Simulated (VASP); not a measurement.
**AlRh: single point with PBE**

The system is AlRh, a sheet with vacuum.

```
CELL_PARAMETERS angstrom
3.36512 0.00000 0.00000
0.00000 3.36512 0.00000
0.00000 0.00000 23.80000
ATOMIC_POSITIONS crystal
Al 0.00000 0.00000 0.29412
Rh 0.50000 0.50000 0.29412
```

The cell was generated, and may not be a known phase.

| Quantity | Value |
| --- | --- |
| Program | VASP 6.6.1 |
| Task | single point |
| Functional | PBE |
| Potentials or basis | VASP PAW PBE potentials, release 64 (Al, Rh_pv) |
| Cutoff | 400 eV |
| k mesh | 6 × 6 × 1 |
| Occupations | gaussian, width 0.1 eV |
| Spin | no spin polarisation |
| Dipole correction | yes |
| Further INCAR settings | ALGO = Normal; EDIFF = 1e-06; NBANDS = 16; NELMDL = -8 |

| Quantity | Value |
| --- | --- |
| Band gap on the k mesh | zero (bands 9 and 10 overlap by 0.22 eV) |

Levels at points of the mesh, in eV from the Fermi level:
```
           k point  band 6  band 7  band 8  band 9  band 10  band 11  band 12  band 13
(0.00, 0.00, 0.00)   -1.65   -0.70   -0.52   -0.52    -0.10     4.80     5.18     5.43
(0.50, 0.00, 0.00)   -2.60   -2.06   -0.37   -0.35     0.74     3.98     4.81     7.31
(0.50, 0.50, 0.00)   -1.44   -0.30   -0.20    0.12     0.12     3.54     4.34     4.43
```

Run time: 38 s on 1 thread of Intel Xeon 8481C, on a shared host, peak memory 0.29 GiB.
